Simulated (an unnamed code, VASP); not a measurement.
# Two plane-wave programs on InGaPb3

File INCAR:

```
SYSTEM = InGaPb3
ALGO = Normal
EDIFF = 1E-7
EDIFFG = -0.04
ENCUT = 600
GGA = PE
IBRION = 2
ISIF = 3
ISMEAR = 0
LASPH = .TRUE.
LCHARG = .FALSE.
LREAL = .FALSE.
LWAVE = .FALSE.
NELM = 60
NSW = 90
PREC = Accurate
SIGMA = 0.1
```

File KPOINTS:

```
k-points
0
G
  4 4 4
  0 0 0
```

The input POSCAR:

```
InGaPb3
1.0
    4.9490386200      0.0000000000      0.0000000000
    0.0000000000      4.9490386200      0.0000000000
    0.0000000000      0.0000000000      4.9490386200
In Ga Pb
1 1 3
Direct
    0.5000000000      0.5000000000      0.5000000000
    0.0000000000      0.0000000000      0.0000000000
    0.0000000000      0.5000000000      0.5000000000
    0.5000000000      0.0000000000      0.5000000000
    0.5000000000      0.5000000000      0.0000000000
```

Input for the unnamed code:

```yaml
crystal:
  lattice:
    - [4.94903862, 0.0, 0.0]
    - [0.0, 4.94903862, 0.0]
    - [0.0, 0.0, 4.94903862]
  atoms:
    - { symbol: In, position: [0.5, 0.5, 0.5] }
    - { symbol: Ga, position: [0.0, 0.0, 0.0] }
    - { symbol: Pb, position: [0.0, 0.5, 0.5] }
    - { symbol: Pb, position: [0.5, 0.0, 0.5] }
    - { symbol: Pb, position: [0.5, 0.5, 0.0] }
basis:
  ecutwfc: 420
kpoints:
  mp_grid: { grid: [4, 4, 4] }
hamiltonian:
  xc: pbe
scf:
  occupations: { method: gaussian, width: 0.1 }
  lower_state_search: "off"
output:
  forces: true
  stress: true
  eigenvalues: true
relax:
  adjacent_minimum: "off"
  f_tol: 0.04
  max_steps: 70
  cell: { stress_tol: 0.4 }
```

Change from the starting cell: species swapped into the CdNi3N type (Pm-3m, No. 221).

Alike in both runs: task relaxation of cell and atoms; functional PBE; k mesh 4 × 4 × 4; occupations gaussian, width 0.1 eV; no spin polarisation.

|  | VASP | unnamed code |
| --- | --- | --- |
| version | VASP 6.6.1 | unnamed code |
| potentials or method | VASP PAW PBE potentials, release 64 (In_d, Ga_d, Pb_d) | scalar-relativistic, plane waves, PAW |
| plane-wave cutoff (eV) | 600 | 420 |
| valence electrons in the cell | 68 | 68 |

The unnamed code gave:

- gap on the k mesh at the Fermi level, each at its own relaxed structure (eV): none
- relaxed volume (Å³/atom): 40.04
- relaxed length of the cell vector where the two differ most in proportion (Å): 5.850

Q: Estimate VASP's values.

A: gap on the k mesh at the Fermi level, each at its own relaxed structure (eV): none; relaxed volume (Å³/atom): 40.15; relaxed length of the cell vector where the two differ most in proportion (Å): 5.855.

A gap of «none» marks a metal or a gap that the smearing closes.

Neither program's run includes spin-orbit coupling. Noted on VASP's run: the volume moved by over 15 %.

Run times:

- unnamed code: 48 s of wall time on 1 thread of an Intel Xeon Platinum 8375C (Ice Lake), started by `dft run input.yaml --threads 1 --pin off --max-ram 2560MiB --backend cpu --events-out ev --progress --plain --runs-dir out`.

Each time is that of a single run on a shared host, so it is rough. The unnamed code's time covers its whole relaxation, of 9 steps. The unnamed code was a development build.
